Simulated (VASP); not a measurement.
The system is Mg3BiSb.

```
Mg Bi Sb
1.0
     0.00000    0.00266    7.26825
     6.89887    3.98815    0.00146
    -6.89887    3.98815    0.00146
Mg Bi Sb
9 3 3
Direct
  0.63162 0.33332 0.33690
  0.63162 0.67024 0.99999
  0.63166 0.99709 0.66376
  0.37264 0.32967 0.99633
  0.37084 0.66969 0.66682
  0.37084 0.00016 0.33636
  0.99832 0.99085 0.98986
  0.99832 0.32319 0.65752
  0.99818 0.68561 0.35228
  0.21758 0.33387 0.33243
  0.21758 0.66577 0.00054
  0.78471 0.33391 0.00058
  0.22742 0.00077 0.66743
  0.77434 0.66620 0.66632
  0.77434 0.99966 0.33287
```

Program: VASP 6.6.1. Alike in all runs: task single point; potentials or basis VASP PAW PBE potentials, release 64 (Mg, Bi_d, Sb); no spin polarisation; cell as given; cutoff (eV) 520; smearing gaussian 0.01 eV.

Order these runs on this cell by their band gap on the k mesh, lowest first.
A. level PBEsol; k mesh 6 × 6 × 6
B. level r2SCAN; k mesh 6 × 6 × 6
C. level HSE06; k mesh 2 × 2 × 2; grid for exact exchange (PRECFOCK) Fast; share of exact exchange 0.25; screening parameter 0.2079 1/Å

A (0.06 eV), B (0.45 eV), C (0.60 eV).

Caveats: some runs use coarse meshes; spin-orbit coupling is left out, which moves the levels of the heavy elements.

A k mesh can miss the band edges.

Wall times with 15 atoms in the input: PBEsol single point, 17 min on 4 MPI ranks of Intel Xeon Platinum 8375C (Ice Lake); r2SCAN single point, 17 min on 4 MPI ranks of Intel Xeon 6975P-C (Granite Rapids); HSE06 single point, 30 min on 4 MPI ranks of Intel Xeon Platinum 8375C (Ice Lake). Each time covers all that its run computed. The hosts were shared with other jobs.
